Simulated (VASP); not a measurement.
# ZnSiP2 (I-42d) in VASP: notebook

Runs on ZnSiP2. Level: PBE. Tasks: single point.

All numbers are computed with VASP 6.6.1; they aren't measurements. Logs are shortened: lines on timing, memory, paths and dates and some standing lists are left out, and cuts for length are marked.

**1. The cell of the first run**

Symmetry: I-42d, No. 122, tetragonal system. The conventional cell has a = 5.418 Å, b = 5.418 Å, c = 10.538 Å, α = 90.00°, β = 90.00°, γ = 90.00°. Zn (site symmetry -4) has 4 P at 2.38 Å within 3.1 Å. P (site symmetry 2) has 2 Si at 2.27 Å and 2 Zn at 2.38 Å within 3.0 Å. Within 3.0 Å of Si (site symmetry -4) lie 4 P at 2.27 Å.

**2. Single point, PBE**

The input, INCAR:

```
SYSTEM = ZnSiP2
PREC = Accurate ; ENCUT = 500
EDIFF = 1E-6 ; ISMEAR = -1
SIGMA = 0.05 ; LREAL = .FALSE.
LASPH = .TRUE. ; NELM = 120
ALGO = Normal ; ISIF = 2
LWAVE = .FALSE. ; LCHARG = .FALSE.
GGA = PE ; NBANDS = 36
GGA_COMPAT = .FALSE.
```

The input, KPOINTS:

```
regular mesh
0
G
  7 7 7
  0 0 0
```

The input, POSCAR:

```
ZnSiP2
1.0
   -2.7088757120      2.7088757120      5.2690850630
    2.7088757120     -2.7088757120      5.2690850630
    2.7088757120      2.7088757120     -5.2690850630
Zn P Si
2 4 2
Direct
    0.7500000000      0.2500000000      0.5000000000
    0.0000000000      0.0000000000      0.0000000000
    0.1421248288      0.6250000000      0.0171248288
    0.6078751712      0.1250000000      0.9828751712
    0.8750000000      0.8578751712      0.4828751712
    0.3750000000      0.3921248288      0.5171248288
    0.2500000000      0.7500000000      0.5000000000
    0.5000000000      0.5000000000      0.0000000000
```

Potentials or basis: VASP PAW PBE potentials, release 64 (Zn, P, Si).

Launch:

```sh
cat potpaw_PBE.64/Zn/POTCAR potpaw_PBE.64/P/POTCAR potpaw_PBE.64/Si/POTCAR > POTCAR
mpirun -np 1 vasp_std > vasp.out
```

OUTCAR:

```text
SYSTEM = ZnSiP2
   PREC = Accurate
   ENCUT = 500
   EDIFF = 1E-6
   ISMEAR = -1
   LREAL = .FALSE.
   LASPH = .TRUE.
   NELM = 120
   ISIF = 2
   GGA = PE

 ion  position               nearest neighbor table
   1  0.750  0.250  0.500-   3 2.38   5 2.38   6 2.38   4 2.38
   2  0.000  0.000  0.000-   6 2.38   3 2.38   4 2.38   5 2.38
   3  0.142  0.625  0.017-   7 2.27   8 2.27   2 2.38   1 2.38
   4  0.608  0.125  0.983-   7 2.27   8 2.27   1 2.38   2 2.38
   5  0.875  0.858  0.483-   7 2.27   8 2.27   2 2.38   1 2.38
   6  0.375  0.392  0.517-   7 2.27   8 2.27   1 2.38   2 2.38
   7  0.250  0.750  0.500-   3 2.27   4 2.27   5 2.27   6 2.27
   8  0.500  0.500  0.000-   3 2.27   4 2.27   5 2.27   6 2.27

  LATTYP: Found a body centered tetragonal cell.
 ALAT       =     5.4177514240
 C/A-ratio  =     1.9451187958

  Lattice vectors:

 A1 = (  -2.7088757120,   2.7088757120,   5.2690850630)
 A2 = (   2.7088757120,  -2.7088757120,   5.2690850630)
 A3 = (   2.7088757120,   2.7088757120,  -5.2690850630)

Analysis of symmetry for initial positions (statically):
=====================================================================
 Subroutine PRICEL returns:
 Original cell was already a primitive cell.

 Routine SETGRP: Setting up the symmetry group for a
 body centered tetragonal supercell.

 Subroutine GETGRP returns: Found  8 space group operations
 (whereof  4 operations were pure point group operations)
 out of a pool of 16 trial point group operations.

The static configuration has the point symmetry S_4 .
 The point group associated with its full space group is D_2d.

Analysis of symmetry for dynamics (positions and initial velocities):
=====================================================================
 Subroutine PRICEL returns:
 Original cell was already a primitive cell.

 Routine SETGRP: Setting up the symmetry group for a
 body centered tetragonal supercell.

 Subroutine GETGRP returns: Found  8 space group operations
 (whereof  4 operations were pure point group operations)
 out of a pool of 16 trial point group operations.

The dynamic configuration has the point symmetry S_4 .
 The point group associated with its full space group is D_2d.

 Subroutine INISYM returns: Found  8 space group operations
 (whereof  4 operations are pure point group operations),
 and found     1 'primitive' translations

----------------------------------------------------------------------------------------

                                     Primitive cell

  volume of cell :     154.6583

  direct lattice vectors                    reciprocal lattice vectors
    -2.708875712  2.708875712  5.269085063     0.000000000  0.184578420  0.094893135
     2.708875712 -2.708875712  5.269085063     0.184578420  0.000000000  0.094893135
     2.708875712  2.708875712 -5.269085063     0.184578420  0.184578420  0.000000000

  length of vectors
     6.514543165  6.514543165  6.514543165     0.207542527  0.207542527  0.261033305

  position of ions in fractional coordinates (direct lattice)
     0.750000000  0.250000000  0.500000000
     0.000000000  0.000000000  0.000000000
     0.142124829  0.625000000  0.017124829
     0.607875171  0.125000000  0.982875171
     0.875000000  0.857875171  0.482875171
     0.375000000  0.392124829  0.517124829
     0.250000000  0.750000000  0.500000000
     0.500000000  0.500000000  0.000000000

  ion indices of the primitive-cell ions
   primitive index   ion index
                 1           1
                 2           2
                 3           3
                 4           4
                 5           5
                 6           6
                 7           7
                 8           8

----------------------------------------------------------------------------------------

 KPOINTS: regular mesh

Automatic generation of k-mesh.
 Grid dimensions read from file:
 generate k-points for:    7    7    7

 Generating k-lattice:

  Cartesian coordinates                     Fractional coordinates (reciprocal lattice)
     0.000000000  0.026368346  0.013556162     0.142857143  0.000000000  0.000000000
     0.026368346  0.000000000  0.013556162     0.000000000  0.142857143  0.000000000
     0.026368346  0.026368346  0.000000000     0.000000000  0.000000000  0.142857143

  Length of vectors
     0.029648932  0.029648932  0.037290472

  Shift w.r.t. Gamma in fractional coordinates (k-lattice)
     0.000000000  0.000000000  0.000000000

 Subroutine IBZKPT returns following result:
 ===========================================

 Found     40 irreducible k-points:

 Following reciprocal coordinates:
            Coordinates               Weight
  0.000000  0.000000  0.000000      1.000000
  0.142857  0.000000  0.000000      8.000000
  0.285714 -0.000000  0.000000      8.000000
  0.428571 -0.000000  0.000000      8.000000
  0.142857  0.142857  0.000000      8.000000
  0.285714  0.142857  0.000000     16.000000
[... 16 lines left out ...]
 -0.142857  0.285714  0.142857      8.000000
 -0.428571  0.428571  0.142857      8.000000
 [... further k-points ...]
   k-points           NKPTS =     40   k-points in BZ     NKDIM =     40   number of bands    NBANDS=     36
   number of dos      NEDOS =    301   number of ions     NIONS =      8
   total plane-waves  NPLWV = 110592
   dimension x,y,z NGX =    48 NGY =   48 NGZ =   48
   dimension x,y,z NGXF=    96 NGYF=   96 NGZF=   96
   ions per type =               2   4   2
   NGX,Y,Z   is equivalent  to a cutoff of  12.25, 12.25, 12.25 a.u.
   NGXF,Y,Z  is equivalent  to a cutoff of  24.50, 24.50, 24.50 a.u.
 SYSTEM =  ZnSiP2
   PREC   = accura    normal or accurate (medium, high low for compatibility)
   ISTART =      0    job   : 0-new  1-cont  2-samecut
   ICHARG =      2    charge: 1-file 2-atom 10-const
   ISPIN  =      1    spin polarized calculation?
   LNONCOLLINEAR =      F non collinear calculations
   LSORBIT =      F    spin-orbit coupling
   LASPH  =      T    aspherical Exc in radial PAW
   ENCUT  =  500.0 eV  36.75 Ry    6.06 a.u.  11.88 11.88 11.88*2*pi/ulx,y,z
   NELM   =    120;   NELMIN=  2; NELMDL= -5     # of ELM steps
   EDIFF  = 0.1E-05   stopping-criterion for ELM
   LREAL  =      F    real-space projection
   EDIFFG = 0.1E-04   stopping-criterion for IOM
   NSW    =      0    number of steps for IOM
   IBRION =     -1    ionic relax: 0-MD 1-quasi-New 2-CG
   NFREE  =      0    steps in history (QN), initial steepest desc. (CG)
   ISIF   =      2    stress and relaxation
   ISYM   =      2    0-nonsym 1-usesym 2-fastsym
   POTIM  = 0.5000    time-step for ionic-motion
   TEBEG  =    0.0;   TEEND  =   0.0 temperature during run
   PSTRESS=    0.0 pullay stress
   NELECT =      52.0000    total number of electrons
   NUPDOWN=      -1.0000    fix difference up-down
   EMIN   =  10.00;   EMAX   =-10.00  energy-range for DOS
   EFERMI =   0.00;   METHOD = LEGACY
   ISMEAR =    -1;   SIGMA  =   0.05  broadening in eV -4-tet -1-fermi 0-gaus
   EFERMI_NEDOS =   21; number of points for ismear=-14 and -15
   IALGO  =     38    algorithm
   IMIX   =      4    mixing-type and parameters
     AMIX     =   0.40;   BMIX     =  1.00
     AMIX_MAG =   1.60;   BMIX_MAG =  1.00
  volume/ion in A,a.u.               =      19.33       130.46
  Fermi-wavevector in a.u.,A,eV,Ry     =   1.138374  2.151214 17.631715  1.295895
  Thomas-Fermi vector in A             =   2.275078
   LORBIT       =      0    0 simple, 1 ext, 2 COOP (PROOUT), +10 PAW based schemes
   GGA     = PE    functional components
   LHFCALC =     F    Hartree Fock is set to
   AEXX    =    0.0000 exact exchange contribution
   IVDW    =     0    specifies the selected vdW correction
   LEPSILON=     F    determine dielectric tensor
   LRPA    =     F    only Hartree local field effects (RPA)
 non-spin polarized calculation
  energy-cutoff  :      500.00
  volume of cell :      154.66
 maximum number of plane-waves:      3942
   NGX = 23   NGY = 23   NGZ = 23

 number of electron      51.9999998 magnetization

 Free energy of the ion-electron system (eV)
  ---------------------------------------------------
  ext. energy  EPLUGINS =         0.00000000
  ---------------------------------------------------
  free energy    TOTEN  =       -37.20494999 eV

  energy without entropy =      -37.20494996  energy(sigma->0) =      -37.20494998

 E-fermi :   5.0889     XC(G=0):  -9.7061

 val. band max:        4.4210446672   @ k =   0.0000   0.0000   0.0000
 cond. band min:       5.7778810802   @ k =   0.0000   0.0000   0.0000
 fundamental gap:      1.3568364130
 Fermi energy:         5.0888787101

 k-point     1 :       0.0000    0.0000    0.0000
  band No.  band energies     occupation
      1      -8.4721      2.00000
      2      -5.6131      2.00000
      3      -5.6091      2.00000
      4      -5.6091      2.00000
      5      -4.0818      2.00000
      6      -2.3084      2.00000
[... 28 lines left out ...]
     35       9.5571      0.00000
     36       9.9273      0.00000

 k-point     2 :       0.1429    0.0000    0.0000
  band No.  band energies     occupation
      1      -8.3819      2.00000
      2      -5.8365      2.00000
      3      -5.6835      2.00000
      4      -5.6428      2.00000
      5      -3.8708      2.00000
      6      -2.3552      2.00000
[... 28 lines left out ...]
     35       9.5162      0.00000
     36      10.1218      0.00000

 k-point     3 :       0.2857   -0.0000    0.0000
  band No.  band energies     occupation
      1      -8.1261      2.00000
      2      -6.3220      2.00000
      3      -5.8194      2.00000
      4      -5.7305      2.00000
      5      -3.4947      2.00000
      6      -2.5226      2.00000
[... 28 lines left out ...]
     35       9.4605      0.00000
     36      10.2921      0.00000

 k-point     4 :       0.4286   -0.0000    0.0000
  band No.  band energies     occupation
      1      -7.7910      2.00000
      2      -6.8104      2.00000
      3      -5.9180      2.00000
      4      -5.7953      2.00000
      5      -3.2518      2.00000
      6      -2.6229      2.00000
[... 28 lines left out ...]
     35       9.7058      0.00000
     36       9.7585      0.00000

 k-point     5 :       0.1429    0.1429    0.0000
  band No.  band energies     occupation
      1      -8.2545      2.00000
      2      -6.0865      2.00000
      3      -5.7700      2.00000
      4      -5.7093      2.00000
      5      -3.6103      2.00000
      6      -2.4466      2.00000
[... 655 lines left out ...]
 k-point    22 :      -0.2857    0.2857    0.1429
  band No.  band energies     occupation
      1      -7.8361      2.00000
      2      -6.5780      2.00000
      3      -6.1631      2.00000
      4      -5.6689      2.00000
      5      -3.2462      2.00000
      6      -2.6003      2.00000
[... 28 lines left out ...]
     35       9.9600      0.00000
     36      10.3123      0.00000

 k-point    23 :      -0.1429    0.2857    0.1429
  band No.  band energies     occupation
      1      -7.8847      2.00000
      2      -6.6079      2.00000
      3      -6.1172      2.00000
      4      -5.6243      2.00000
      5      -3.2980      2.00000
      6      -2.5971      2.00000
[... 28 lines left out ...]
     35      10.2133      0.00000
     36      10.5026      0.00000

 k-point    24 :      -0.4286    0.4286    0.1429
  band No.  band energies     occupation
      1      -7.3745      2.00000
      2      -6.9761      2.00000
      3      -6.2052      2.00000
      4      -5.9425      2.00000
      5      -2.8874      2.00000
      6      -2.7069      2.00000
[... 28 lines left out ...]
     35       9.5329      0.00000
     36       9.8661      0.00000

 [... further k-points ...]
[... 5 lines left out ...]
  --------------------------------------------------------------------------------------
  -------------------------------------------------------------------------------------
  Total        0.0314238      0.0314238      0.0298314      0.0000000     -0.0000000      0.0000000
  in kB        0.3255334      0.3255334      0.3090376      0.0000000     -0.0000000      0.0000000
  external PRESSURE =       0.3200348 kB  Pullay stress =       0.0000000 kB

 VOLUME and BASIS-vectors are now :
 -----------------------------------------------------------------------------
  energy-cutoff  :      500.00
  volume of cell :      154.66
      direct lattice vectors                 reciprocal lattice vectors
    -2.708875712  2.708875712  5.269085063     0.000000000  0.184578420  0.094893135
     2.708875712 -2.708875712  5.269085063     0.184578420  0.000000000  0.094893135
     2.708875712  2.708875712 -5.269085063     0.184578420  0.184578420  0.000000000

 POSITION                                       TOTAL-FORCE (eV/Angst)
 -----------------------------------------------------------------------------------
      0.00000      2.70888      2.63454        -0.000000     -0.000000     -0.000000
      0.00000      0.00000      0.00000        -0.000000     -0.000000      0.000000
      1.35444     -1.26166      3.95181        -0.000000      0.040276     -0.000000
      1.35444      3.97054     -1.31727        -0.000000     -0.040276      0.000000
      1.26166      1.35444      6.58636        -0.040276     -0.000000      0.000000
      1.44722      1.35444      1.31727         0.040276     -0.000000     -0.000000
      2.70888      0.00000      2.63454        -0.000000     -0.000000     -0.000000
      0.00000      0.00000      5.26909        -0.000000     -0.000000     -0.000000
 -----------------------------------------------------------------------------------
    total drift:                                0.000001      0.000001     -0.000002

  FREE ENERGIE OF THE ION-ELECTRON SYSTEM (eV)
  ---------------------------------------------------
  free  energy   TOTEN  =       -37.2049499924 eV

  energy  without entropy=      -37.2049499648  energy(sigma->0) =      -37.20494998
```

Wall time 2.1 min (1 thread of Intel Xeon 6975P-C (Granite Rapids), shared host); peak memory 0.42 GiB.

What came out:

```
Free energy            : -37.2049 eV
Pressure               : 0.0 GPa
Largest force          : 0.040 eV/Å
Band gap on the k mesh : 1.36 eV
```

Forces on the atoms (eV/Å):
```
Zn   0.000  0.000  0.000
Zn   0.000  0.000  0.000
P    0.000  0.040  0.000
P    0.000 -0.040  0.000
P   -0.040  0.000  0.000
P    0.040  0.000  0.000
Si   0.000  0.000  0.000
Si   0.000  0.000  0.000
```

A k mesh can miss the band edges.

**3. Single point, PBE**

The input, INCAR:

```
ALGO = Normal ; EDIFF = 1E-6
ENCUT = 500 ; GGA = PE
GGA_COMPAT = F ; ISIF = 2
ISMEAR = -1 ; LASPH = T
LCHARG = F ; LREAL = F
LWAVE = F ; NBANDS = 36
NELM = 120 ; PREC = Accurate
SIGMA = 0.05
```

The input, KPOINTS:

```
k-points
0
Gamma
  7 7 7
```

The input, POSCAR:

```
ZnSiP2
1.0
   -2.7088757108      2.7088757108      5.2690850654
    2.7088757108     -2.7088757108      5.2690850654
    2.7088757108      2.7088757108     -5.2690850654
Zn P Si
2 4 2
Direct
    0.7500000000      0.2500000000      0.5000000000
    0.0000000000      0.0000000000      0.0000000000
    0.1421248287      0.6250000000      0.0171248287
    0.6078751713      0.1250000000      0.9828751713
    0.8750000000      0.8578751713      0.4828751713
    0.3750000000      0.3921248287      0.5171248287
    0.2500000000      0.7500000000      0.5000000000
    0.5000000000      0.5000000000      0.0000000000
```

Potentials or basis: VASP PAW PBE potentials, release 64 (Zn, P, Si).

Launch:

```sh
cat potpaw_PBE.64/Zn/POTCAR potpaw_PBE.64/P/POTCAR potpaw_PBE.64/Si/POTCAR > POTCAR
mpirun -np 1 vasp_std > vasp.out
```

OUTCAR:

```text
EDIFF = 1E-6
   ENCUT = 500
   GGA = PE
   ISIF = 2
   ISMEAR = -1
   LASPH = T
   LREAL = F
   NELM = 120
   PREC = Accurate

 ion  position               nearest neighbor table
   1  0.750  0.250  0.500-   3 2.38   5 2.38   6 2.38   4 2.38
   2  0.000  0.000  0.000-   6 2.38   3 2.38   4 2.38   5 2.38
   3  0.142  0.625  0.017-   7 2.27   8 2.27   1 2.38   2 2.38
   4  0.608  0.125  0.983-   7 2.27   8 2.27   2 2.38   1 2.38
[... 1152 lines left out ...]
  -------------------------------------------------------------------------------------
  Total        0.0314238      0.0314238      0.0298314      0.0000000      0.0000000      0.0000000
  in kB        0.3255337      0.3255337      0.3090375      0.0000000      0.0000000      0.0000000
  external PRESSURE =       0.3200350 kB  Pullay stress =       0.0000000 kB

 VOLUME and BASIS-vectors are now :
 -----------------------------------------------------------------------------
  energy-cutoff  :      500.00
  volume of cell :      154.66
      direct lattice vectors                 reciprocal lattice vectors
    -2.708875711  2.708875711  5.269085065     0.000000000  0.184578420  0.094893135
     2.708875711 -2.708875711  5.269085065     0.184578420  0.000000000  0.094893135
     2.708875711  2.708875711 -5.269085065     0.184578420  0.184578420  0.000000000

 POSITION                                       TOTAL-FORCE (eV/Angst)
 -----------------------------------------------------------------------------------
      0.00000      2.70888      2.63454        -0.000000     -0.000000     -0.000000
      0.00000      0.00000      0.00000        -0.000000     -0.000000     -0.000000
      1.35444     -1.26166      3.95181        -0.000000      0.040276      0.000000
      1.35444      3.97054     -1.31727        -0.000000     -0.040276      0.000000
      1.26166      1.35444      6.58636        -0.040276     -0.000000      0.000000
      1.44722      1.35444      1.31727         0.040276     -0.000000      0.000000
      2.70888      0.00000      2.63454        -0.000000     -0.000000      0.000000
      0.00000      0.00000      5.26909        -0.000000     -0.000000      0.000000
 -----------------------------------------------------------------------------------
    total drift:                                0.000001      0.000001     -0.000002

  FREE ENERGIE OF THE ION-ELECTRON SYSTEM (eV)
  ---------------------------------------------------
  free  energy   TOTEN  =       -37.2049499924 eV

  energy  without entropy=      -37.2049499648  energy(sigma->0) =      -37.20494998
```

OSZICAR:

```text
N       E                     dE             d eps       ncg     rms          rms(c)
DAV:   1     0.319055685083E+03    0.31906E+03   -0.21905E+04  2880   0.143E+03
DAV:   2    -0.293127387117E+01   -0.32199E+03   -0.30643E+03  2956   0.323E+02
DAV:   3    -0.373576569980E+02   -0.34426E+02   -0.33848E+02  3436   0.106E+02
DAV:   4    -0.384733016012E+02   -0.11156E+01   -0.11107E+01  3536   0.187E+01
DAV:   5    -0.384931072144E+02   -0.19806E-01   -0.19789E-01  3504   0.263E+00    0.113E+01
DAV:   6    -0.372765440942E+02    0.12166E+01   -0.31100E+00  3988   0.446E+01    0.778E+00
DAV:   7    -0.372139580857E+02    0.62586E-01   -0.23361E+00  3156   0.920E+00    0.352E+00
DAV:   8    -0.372064892495E+02    0.74688E-02   -0.54185E-02  3544   0.124E+00    0.133E+00
DAV:   9    -0.372045404336E+02    0.19488E-02   -0.17759E-02  4200   0.996E-01    0.189E-01
DAV:  10    -0.372046622121E+02   -0.12178E-03   -0.15461E-03  3568   0.395E-01    0.128E-01
DAV:  11    -0.372049025990E+02   -0.24039E-03   -0.49299E-04  3324   0.136E-01    0.523E-02
DAV:  12    -0.372049429797E+02   -0.40381E-04   -0.57546E-05  3504   0.102E-01    0.133E-02
DAV:  13    -0.372049492571E+02   -0.62774E-05   -0.18615E-05  3232   0.311E-02    0.680E-03
DAV:  14    -0.372049499924E+02   -0.73535E-06   -0.14009E-06  2368   0.941E-03
   1 F= -.37204950E+02 E0= -.37204950E+02  d E =-.276285E-07
```

Run time: 2.1 min. Hardware: 1 thread of Intel Xeon 6975P-C (Granite Rapids), shared host; peak memory 0.42 GiB.

What came out:

```yaml
Free_energy: -37.2049 eV
Pressure: 0.0 GPa
Largest_force: 0.040 eV/Å
Band_gap_on_the_k_mesh: 1.36 eV
```

Forces in eV/Å, atoms in the order of the input:
```
Zn   0.000  0.000  0.000
Zn   0.000  0.000  0.000
P    0.000  0.040  0.000
P    0.000 -0.040  0.000
P   -0.040  0.000  0.000
P    0.040  0.000  0.000
Si   0.000  0.000  0.000
Si   0.000  0.000  0.000
```

Levels at points of the mesh, in eV from the valence-band top:
```csv
k point,band 24,band 25,band 26,band 27,band 28,band 29
"(0.00, 0.00, 0.00)",-0.13,-0.13,0.00,1.36,1.91,2.43
```

A k mesh can miss the band edges.

(Part 1 of 2 ends here.)
